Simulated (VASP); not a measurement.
# GaBiSe4 (P2/m) in VASP: further runs, part 2 of 2

VASP 6.6.1. The steps go on from the part before.

## (3) Single point, PBE

This run uses another cell than the first one, of 26.59 Å³/atom.

File INCAR:

```
PREC = Accurate
ENCUT = 500
EDIFF = 1E-6
ISMEAR = 0
SIGMA = 0.15
LREAL = F
LASPH = T
NELM = 120
ALGO = Normal
ISIF = 2
LWAVE = F
LCHARG = F
GGA = PE
NBANDS = 35
GGA_COMPAT = F
```

File KPOINTS:

```
regular mesh
0
Gamma
  2 4 2
```

File POSCAR:

```
GaBiSe4
1.0
    6.1936226960      0.0000000000      0.2819956387
    0.0000000000      3.8959133583      0.0000000000
    0.3131876379      0.0000000000      6.6266560699
Ga Bi Se
1 1 4
Direct
    0.0000000000      0.0000000000      0.0000000000
    0.5000000000      0.5000000000      0.5000000000
    0.2637607684      0.5000000000      0.9079092074
    0.7362392316      0.5000000000      0.0920907926
    0.8423646589      0.0000000000      0.6160044808
    0.1576353411      0.0000000000      0.3839955192
```

Potentials or basis: VASP PAW PBE potentials, release 64 (Ga_d, Bi_d, Se).

Launch:

```
$ cat potpaw_PBE.64/Ga_d/POTCAR potpaw_PBE.64/Bi_d/POTCAR potpaw_PBE.64/Se/POTCAR > POTCAR
$ mpirun -np 1 vasp_std > vasp.out
```

OUTCAR:

```text
PREC = Accurate
   ENCUT = 500
   EDIFF = 1E-6
   ISMEAR = 0
   LREAL = F
   LASPH = T
   NELM = 120
   ISIF = 2
   GGA = PE

 ion  position               nearest neighbor table
   1  0.000  0.000  0.000-   3 2.58   4 2.58   3 2.58   4 2.58   5 2.81   6 2.81
   2  0.500  0.500  0.500-   3 2.96   4 2.96   5 3.03   6 3.03   5 3.03   6 3.03
   3  0.264  0.500  0.908-   1 2.58   1 2.58   2 2.96
   4  0.736  0.500  0.092-   1 2.58   1 2.58   2 2.96
   5  0.842  0.000  0.616-   6 2.37   1 2.81   2 3.03   2 3.03
   6  0.158  0.000  0.384-   5 2.37   1 2.81   2 3.03   2 3.03

  LATTYP: Found a simple monoclinic cell.
 ALAT       =     6.2000390032
 B/A-ratio  =     0.6283691693
 C/A-ratio  =     1.0700017924
 COS(beta)  =    -0.0925924095

  Lattice vectors:

 A1 = (   6.1936226960,   0.0000000000,   0.2819956387)
 A2 = (   0.0000000000,  -3.8959133583,   0.0000000000)
 A3 = (  -0.3131876379,   0.0000000000,  -6.6266560699)

Analysis of symmetry for initial positions (statically):
=====================================================================
[... 169 lines left out ...]

 val. band max:        3.9586326895   @ k =   0.0000   0.0000   0.5000
 cond. band min:       4.0644809392   @ k =   0.5000   0.5000  -0.0000
 fundamental gap:      0.1058482496
 Fermi energy:         3.9857543767

 k-point     1 :       0.0000    0.0000    0.0000
  band No.  band energies     occupation
      1     -19.3003      2.00000
      2     -19.2785      2.00000
      3     -19.2643      2.00000
      4     -19.2625      2.00000
      5     -19.2416      2.00000
      6     -11.1358      2.00000
[... 445 lines left out ...]
     34       9.4895      0.00000
     35      10.7538      0.00000

------------------------ aborting loop because EDIFF is reached ----------------------------------------

  FORCE on cell =-STRESS in cart. coord.  units (eV):
  Direction    XX          YY          ZZ          XY          YZ          ZX
  --------------------------------------------------------------------------------------
  -------------------------------------------------------------------------------------
  Total        0.2485169      0.4503452      0.1392610      0.0000000      0.0000000      0.2047616
  in kB        2.4954770      4.5221317      1.3983867      0.0000000      0.0000000      2.0561094
  external PRESSURE =       2.8053318 kB  Pullay stress =       0.0000000 kB

 VOLUME and BASIS-vectors are now :
 -----------------------------------------------------------------------------
  energy-cutoff  :      500.00
  volume of cell :      159.56
      direct lattice vectors                 reciprocal lattice vectors
     6.193622696  0.000000000  0.281995639     0.161804572  0.000000000 -0.007647174
     0.000000000  3.895913358  0.000000000     0.000000000  0.256679219  0.000000000
     0.313187638  0.000000000  6.626656070    -0.006885552  0.000000000  0.151231097

 POSITION                                       TOTAL-FORCE (eV/Angst)
 -----------------------------------------------------------------------------------
      0.00000      0.00000      0.00000         0.000000     -0.000000      0.000000
      3.25341      1.94796      3.45433         0.000000     -0.000000      0.000000
      1.91798      1.94796      6.09078         0.022923     -0.000000     -0.076605
      4.58883      1.94796      0.81787        -0.022923      0.000000      0.076605
      5.41021      0.00000      4.31959        -0.078566      0.000000      0.068216
      1.09660      0.00000      2.58906         0.078566     -0.000000     -0.068216
 -----------------------------------------------------------------------------------
    total drift:                                0.000000     -0.000000     -0.000000

  FREE ENERGIE OF THE ION-ELECTRON SYSTEM (eV)
  ---------------------------------------------------
  free  energy   TOTEN  =       -22.0728808936 eV

  energy  without entropy=      -22.0491103874  energy(sigma->0) =      -22.06099564
```

stdout:

```text
POSCAR found type information on POSCAR GaBiSe
 POSCAR found :  3 types and       6 ions
 scaLAPACK will be used
 LDA part: xc-table for (Slater+PW92), standard interpolation
 POSCAR, INCAR and KPOINTS ok, starting setup
 FFT: planning ... GRIDC
 FFT: planning ... GRID_SOFT
 FFT: planning ... GRID
 WAVECAR not read
 entering main loop
```

Wall time 75 s (1 thread of Intel Xeon 8481C, shared host); peak memory 0.27 GiB.

What came out:

```yaml
Free_energy: -22.0729 eV
Pressure: 0.3 GPa
Largest_force: 0.104 eV/Å
Band_gap_on_the_k_mesh: zero (bands 26 and 27 overlap by 0.71 eV)
```

Forces in eV/Å, atoms in the order of the input:
```
Ga   0.000  0.000  0.000
Bi   0.000  0.000  0.000
Se   0.023  0.000 -0.077
Se  -0.023  0.000  0.077
Se  -0.079  0.000  0.068
Se   0.079  0.000 -0.068
```

Stress tensor (GPa, compression positive):
```
0.25 0.00 0.21
0.00 0.45 0.00
0.21 0.00 0.14
```

Levels at points of the mesh, in eV from the Fermi level:
```csv
k point,band 23,band 24,band 25,band 26,band 27,band 28,band 29,band 30
"(0.00, 0.00, 0.00)",-0.96,-0.64,-0.27,-0.19,0.87,1.20,1.77,1.93
"(0.50, 0.00, 0.00)",-1.61,-1.55,-1.20,-0.56,1.11,1.51,2.08,2.72
"(0.00, 0.50, 0.00)",-2.95,-2.76,-1.35,-0.36,1.01,1.18,2.27,2.93
"(0.50, 0.50, 0.00)",-1.34,-1.27,-1.05,-0.55,0.08,1.47,2.14,2.48
"(0.00, 0.00, 0.50)",-0.86,-0.70,-0.62,-0.22,-0.03,1.48,2.19,2.33
"(0.50, 0.00, 0.50)",-2.12,-1.31,-0.92,-0.90,1.12,1.49,1.90,2.76
"(0.00, 0.50, 0.50)",-2.53,-2.02,-1.15,0.27,0.38,0.90,1.96,1.99
"(0.50, 0.50, 0.50)",-2.08,-1.67,-1.24,-0.55,-0.44,1.66,1.77,2.43
```

Caveat: the k points lie up to 0.51 Å⁻¹ apart, too coarse for converged energies and pressures of a metal; spin-orbit coupling is left out, which moves the levels of the heavy elements.

The gap in the log of VASP goes by the Fermi energy; the results here count the filled bands.